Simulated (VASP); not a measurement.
# Zr6GeRu (Fm-3m) in VASP: single point with PBE

Aim: the single point of Zr6GeRu with PBE.

All numbers are computed with VASP 6.6.1; they aren't measurements. Logs are shortened: lines on timing, memory, paths and dates and some standing lists are left out, and cuts for length are marked.

## (1) The cell of the first run

It takes space group Fm-3m (No. 225, cubic). Conventional cell: a = 8.668 Å, b = 8.668 Å, c = 8.668 Å, α = 90.00°, β = 90.00°, γ = 90.00°. Within 4.0 Å of Zr (site symmetry mmm) lie 8 Zr at 3.06 Å and 2 Ge at 3.06 Å and 2 Ru at 3.06 Å. Within 4.0 Å of Ge (site symmetry m-3m) lie 12 Zr at 3.06 Å. Ru (site symmetry m-3m) has 12 Zr at 3.06 Å within 4.0 Å.

The cell was generated, and may not be a known phase.

## (2) Single point, PBE

Input file INCAR:

```
SYSTEM = Zr6GeRu
ALGO = Normal ; EDIFF = 1E-6
ENCUT = 500 ; GGA = PE
GGA_COMPAT = .False. ; ISIF = 2
ISMEAR = 0 ; LASPH = .True.
LCHARG = .False. ; LREAL = .False.
LWAVE = .False. ; NBANDS = 60
NELM = 120 ; PREC = Accurate
SIGMA = 0.2
```

Input file KPOINTS:

```
k-points
0
Gamma
  3 3 3
  0 0 0
```

Input file POSCAR:

```
Zr6GeRu
1.0
    0.0000000000      4.3337676769      4.3337676769
    4.3337676769      0.0000000000      4.3337676769
    4.3337676769      4.3337676769      0.0000000000
Zr Ge Ru
6 1 1
Direct
    0.5000000000      0.0000000000      0.0000000000
    0.0000000000      0.5000000000      0.5000000000
    0.0000000000      0.5000000000      0.0000000000
    0.5000000000      0.0000000000      0.5000000000
    0.0000000000      0.0000000000      0.5000000000
    0.5000000000      0.5000000000      0.0000000000
    0.5000000000      0.5000000000      0.5000000000
    0.0000000000      0.0000000000      0.0000000000
```

Potentials or basis: VASP PAW PBE potentials, release 64 (Zr_sv, Ge_d, Ru_pv).

Started as:

```console
cat potpaw_PBE.64/Zr_sv/POTCAR potpaw_PBE.64/Ge_d/POTCAR potpaw_PBE.64/Ru_pv/POTCAR > POTCAR
mpirun -np 1 vasp_std > vasp.out
```

OUTCAR:

```text
SYSTEM = Zr6GeRu
   EDIFF = 1E-6
   ENCUT = 500
   GGA = PE
   ISIF = 2
   ISMEAR = 0
   LASPH = .True.
   LREAL = .False.
   NELM = 120
   PREC = Accurate

 ion  position               nearest neighbor table
   1  0.500  0.000  0.000-   4 3.06   6 3.06   8 3.06   4 3.06   5 3.06   7 3.06   3 3.06   6 3.06
                             7 3.06   3 3.06   5 3.06   8 3.06
   2  0.000  0.500  0.500-   3 3.06   5 3.06   7 3.06   3 3.06   6 3.06   8 3.06   4 3.06   5 3.06
                             8 3.06   4 3.06   6 3.06   7 3.06
   3  0.000  0.500  0.000-   2 3.06   6 3.06   8 3.06   2 3.06   5 3.06   7 3.06   1 3.06   5 3.06
                             8 3.06   1 3.06   6 3.06   7 3.06
   4  0.500  0.000  0.500-   1 3.06   5 3.06   7 3.06   1 3.06   6 3.06   8 3.06   2 3.06   6 3.06
                             7 3.06   2 3.06   5 3.06   8 3.06
   5  0.000  0.000  0.500-   2 3.06   4 3.06   8 3.06   1 3.06   3 3.06   8 3.06   2 3.06   3 3.06
                             7 3.06   1 3.06   4 3.06   7 3.06
   6  0.500  0.500  0.000-   1 3.06   3 3.06   7 3.06   2 3.06   4 3.06   7 3.06   1 3.06   4 3.06
                             8 3.06   2 3.06   3 3.06   8 3.06
   7  0.500  0.500  0.500-   2 3.06   4 3.06   6 3.06   1 3.06   3 3.06   6 3.06   1 3.06   4 3.06
                             5 3.06   2 3.06   3 3.06   5 3.06
   8  0.000  0.000  0.000-   1 3.06   3 3.06   5 3.06   2 3.06   4 3.06   5 3.06   2 3.06   3 3.06
                             6 3.06   1 3.06   4 3.06   6 3.06

  LATTYP: Found a face centered cubic cell.
 ALAT       =     8.6675353538

  Lattice vectors:

 A1 = (   0.0000000000,   4.3337676769,   4.3337676769)
 A2 = (   4.3337676769,   0.0000000000,   4.3337676769)
 A3 = (   4.3337676769,   4.3337676769,   0.0000000000)

Analysis of symmetry for initial positions (statically):
=====================================================================
 Subroutine PRICEL returns:
 Original cell was already a primitive cell.

 Routine SETGRP: Setting up the symmetry group for a
 face centered cubic supercell.

 Subroutine GETGRP returns: Found 48 space group operations
 (whereof 48 operations were pure point group operations)
 out of a pool of 48 trial point group operations.

The static configuration has the point symmetry O_h .

Analysis of symmetry for dynamics (positions and initial velocities):
=====================================================================
 Subroutine PRICEL returns:
 Original cell was already a primitive cell.

 Routine SETGRP: Setting up the symmetry group for a
 face centered cubic supercell.

 Subroutine GETGRP returns: Found 48 space group operations
 (whereof 48 operations were pure point group operations)
 out of a pool of 48 trial point group operations.

The dynamic configuration has the point symmetry O_h .

 Subroutine INISYM returns: Found 48 space group operations
 (whereof 48 operations are pure point group operations),
 and found     1 'primitive' translations

----------------------------------------------------------------------------------------

                                     Primitive cell

  volume of cell :     162.7897

  direct lattice vectors                    reciprocal lattice vectors
     0.000000000  4.333767677  4.333767677    -0.115373051  0.115373051  0.115373051
     4.333767677  0.000000000  4.333767677     0.115373051 -0.115373051  0.115373051
     4.333767677  4.333767677  0.000000000     0.115373051  0.115373051 -0.115373051

  length of vectors
     6.128873025  6.128873025  6.128873025     0.199831986  0.199831986  0.199831986

  position of ions in fractional coordinates (direct lattice)
     0.500000000  0.000000000  0.000000000
     0.000000000  0.500000000  0.500000000
     0.000000000  0.500000000  0.000000000
     0.500000000  0.000000000  0.500000000
     0.000000000  0.000000000  0.500000000
     0.500000000  0.500000000  0.000000000
     0.500000000  0.500000000  0.500000000
     0.000000000  0.000000000  0.000000000

  ion indices of the primitive-cell ions
   primitive index   ion index
                 1           1
                 2           2
                 3           3
                 4           4
                 5           5
                 6           6
                 7           7
                 8           8

----------------------------------------------------------------------------------------

 KPOINTS: k-points

Automatic generation of k-mesh.
 Grid dimensions read from file:
 generate k-points for:    3    3    3

 Generating k-lattice:

  Cartesian coordinates                     Fractional coordinates (reciprocal lattice)
    -0.038457684  0.038457684  0.038457684     0.333333333  0.000000000  0.000000000
     0.038457684 -0.038457684  0.038457684     0.000000000  0.333333333  0.000000000
     0.038457684  0.038457684 -0.038457684     0.000000000  0.000000000  0.333333333

  Length of vectors
     0.066610662  0.066610662  0.066610662

  Shift w.r.t. Gamma in fractional coordinates (k-lattice)
     0.000000000  0.000000000  0.000000000

 Subroutine IBZKPT returns following result:
 ===========================================

 Found      4 irreducible k-points:

 Following reciprocal coordinates:
            Coordinates               Weight
  0.000000  0.000000  0.000000      1.000000
  0.333333  0.000000  0.000000      8.000000
  0.333333  0.333333  0.000000      6.000000
 -0.333333  0.333333  0.000000     12.000000
   k-points           NKPTS =      4   k-points in BZ     NKDIM =      4   number of bands    NBANDS=     60
   number of dos      NEDOS =    301   number of ions     NIONS =      8
   total plane-waves  NPLWV = 110592
   dimension x,y,z NGX =    48 NGY =   48 NGZ =   48
   dimension x,y,z NGXF=    96 NGYF=   96 NGZF=   96
   ions per type =               6   1   1
   NGX,Y,Z   is equivalent  to a cutoff of  13.02, 13.02, 13.02 a.u.
   NGXF,Y,Z  is equivalent  to a cutoff of  26.04, 26.04, 26.04 a.u.
 SYSTEM =  Zr6GeRu
   PREC   = accura    normal or accurate (medium, high low for compatibility)
   ISTART =      0    job   : 0-new  1-cont  2-samecut
   ICHARG =      2    charge: 1-file 2-atom 10-const
   ISPIN  =      1    spin polarized calculation?
   LNONCOLLINEAR =      F non collinear calculations
   LSORBIT =      F    spin-orbit coupling
   LASPH  =      T    aspherical Exc in radial PAW
   ENCUT  =  500.0 eV  36.75 Ry    6.06 a.u.  11.17 11.17 11.17*2*pi/ulx,y,z
   NELM   =    120;   NELMIN=  2; NELMDL= -5     # of ELM steps
   EDIFF  = 0.1E-05   stopping-criterion for ELM
   LREAL  =      F    real-space projection
   EDIFFG = 0.1E-04   stopping-criterion for IOM
   NSW    =      0    number of steps for IOM
   IBRION =     -1    ionic relax: 0-MD 1-quasi-New 2-CG
   NFREE  =      0    steps in history (QN), initial steepest desc. (CG)
   ISIF   =      2    stress and relaxation
   ISYM   =      2    0-nonsym 1-usesym 2-fastsym
   POTIM  = 0.5000    time-step for ionic-motion
   TEBEG  =    0.0;   TEEND  =   0.0 temperature during run
   PSTRESS=    0.0 pullay stress
   NELECT =     100.0000    total number of electrons
   NUPDOWN=      -1.0000    fix difference up-down
   EMIN   =  10.00;   EMAX   =-10.00  energy-range for DOS
   EFERMI =   0.00;   METHOD = LEGACY
   ISMEAR =     0;   SIGMA  =   0.20  broadening in eV -4-tet -1-fermi 0-gaus
   EFERMI_NEDOS =   21; number of points for ismear=-14 and -15
   IALGO  =     38    algorithm
   IMIX   =      4    mixing-type and parameters
     AMIX     =   0.40;   BMIX     =  1.00
     AMIX_MAG =   1.60;   BMIX_MAG =  1.00
  volume/ion in A,a.u.               =      20.35       137.32
  Fermi-wavevector in a.u.,A,eV,Ry     =   1.391658  2.629852 26.350569  1.936712
  Thomas-Fermi vector in A             =   2.515476
   LORBIT       =      0    0 simple, 1 ext, 2 COOP (PROOUT), +10 PAW based schemes
   GGA     = PE    functional components
   LHFCALC =     F    Hartree Fock is set to
   AEXX    =    0.0000 exact exchange contribution
   IVDW    =     0    specifies the selected vdW correction
   LEPSILON=     F    determine dielectric tensor
   LRPA    =     F    only Hartree local field effects (RPA)
 non-spin polarized calculation
 Gauss-broadening in eV      SIGMA  =   0.20
  energy-cutoff  :      500.00
  volume of cell :      162.79
 maximum number of plane-waves:      4152
 NGX is ok and might be reduce to    48

 number of electron     100.0000007 magnetization

 Free energy of the ion-electron system (eV)
  ---------------------------------------------------
  ext. energy  EPLUGINS =         0.00000000
  ---------------------------------------------------
  free energy    TOTEN  =       -66.64835073 eV

  energy without entropy =      -66.46822555  energy(sigma->0) =      -66.55828814

 E-fermi :   9.3814     XC(G=0): -11.6261

 val. band max:        9.3527608726   @ k =   0.0000   0.0000   0.0000
 cond. band min:       9.4842199440   @ k =  -0.3333   0.3333   0.0000
 fundamental gap:      0.1314590714
 Fermi energy:         9.3814283606

 k-point     1 :       0.0000    0.0000    0.0000
  band No.  band energies     occupation
      1     -39.2067      2.00000
      2     -39.0465      2.00000
      3     -39.0465      2.00000
      4     -39.0465      2.00000
      5     -38.9691      2.00000
      6     -38.9691      2.00000
[... 52 lines left out ...]
     59      12.0387      0.00000
     60      12.0388      0.00000

 k-point     2 :       0.3333    0.0000    0.0000
  band No.  band energies     occupation
      1     -39.1674      2.00000
      2     -39.0874      2.00000
      3     -39.0275      2.00000
      4     -39.0275      2.00000
      5     -38.9887      2.00000
      6     -38.9887      2.00000
[... 52 lines left out ...]
     59      11.6421      0.00000
     60      12.1566      0.00000

 k-point     3 :       0.3333    0.3333    0.0000
  band No.  band energies     occupation
      1     -39.1571      2.00000
      2     -39.0476      2.00000
      3     -39.0476      2.00000
      4     -39.0476      2.00000
      5     -39.0197      2.00000
      6     -38.9685      2.00000
[... 52 lines left out ...]
     59      11.2368      0.00000
     60      12.1148      0.00000

 k-point     4 :      -0.3333    0.3333    0.0000
  band No.  band energies     occupation
      1     -39.1154      2.00000
      2     -39.1081      2.00000
      3     -39.0482      2.00000
      4     -39.0283      2.00000
      5     -39.0007      2.00000
      6     -38.9880      2.00000
[... 52 lines left out ...]
     59      11.6785      0.00000
     60      11.7831      0.00000

------------------------ aborting loop because EDIFF is reached ----------------------------------------

  FORCE on cell =-STRESS in cart. coord.  units (eV):
  Direction    XX          YY          ZZ          XY          YZ          ZX
  --------------------------------------------------------------------------------------
  -------------------------------------------------------------------------------------
  Total       -0.0318402     -0.0318402     -0.0318402      0.0000000      0.0000000     -0.0000000
  in kB       -0.3133714     -0.3133714     -0.3133714      0.0000000      0.0000000     -0.0000000
  external PRESSURE =      -0.3133714 kB  Pullay stress =       0.0000000 kB

 VOLUME and BASIS-vectors are now :
 -----------------------------------------------------------------------------
  energy-cutoff  :      500.00
  volume of cell :      162.79
      direct lattice vectors                 reciprocal lattice vectors
     0.000000000  4.333767677  4.333767677    -0.115373051  0.115373051  0.115373051
     4.333767677  0.000000000  4.333767677     0.115373051 -0.115373051  0.115373051
     4.333767677  4.333767677  0.000000000     0.115373051  0.115373051 -0.115373051

 POSITION                                       TOTAL-FORCE (eV/Angst)
 -----------------------------------------------------------------------------------
      0.00000      2.16688      2.16688         0.000000      0.000000     -0.000000
      4.33377      2.16688      2.16688        -0.000000     -0.000000      0.000000
      2.16688      0.00000      2.16688        -0.000000      0.000000     -0.000000
      2.16688      4.33377      2.16688        -0.000000      0.000000      0.000000
      2.16688      2.16688      0.00000        -0.000000      0.000000      0.000000
      2.16688      2.16688      4.33377         0.000000     -0.000000      0.000000
      4.33377      4.33377      4.33377         0.000000     -0.000000      0.000000
      0.00000      0.00000      0.00000         0.000000      0.000000      0.000000
 -----------------------------------------------------------------------------------
    total drift:                                0.000000      0.000000      0.000000

  FREE ENERGIE OF THE ION-ELECTRON SYSTEM (eV)
  ---------------------------------------------------
  free  energy   TOTEN  =       -66.6483507340 eV

  energy  without entropy=      -66.4682255537  energy(sigma->0) =      -66.55828814
```

Run time: 64 s. Hardware: 1 thread of Intel Xeon (Emerald Rapids), shared host; peak memory 0.33 GiB.

What came out:

```yaml
Free_energy: -66.6484 eV
Pressure: 0.0 GPa
Band_gap_on_the_k_mesh: zero (bands 50 and 51 overlap by 0.62 eV)
```

Caveat: the k points lie up to 0.42 Å⁻¹ apart, too coarse for converged energies and pressures of a metal.

The gap in the log of VASP goes by the Fermi energy; the results here count the filled bands.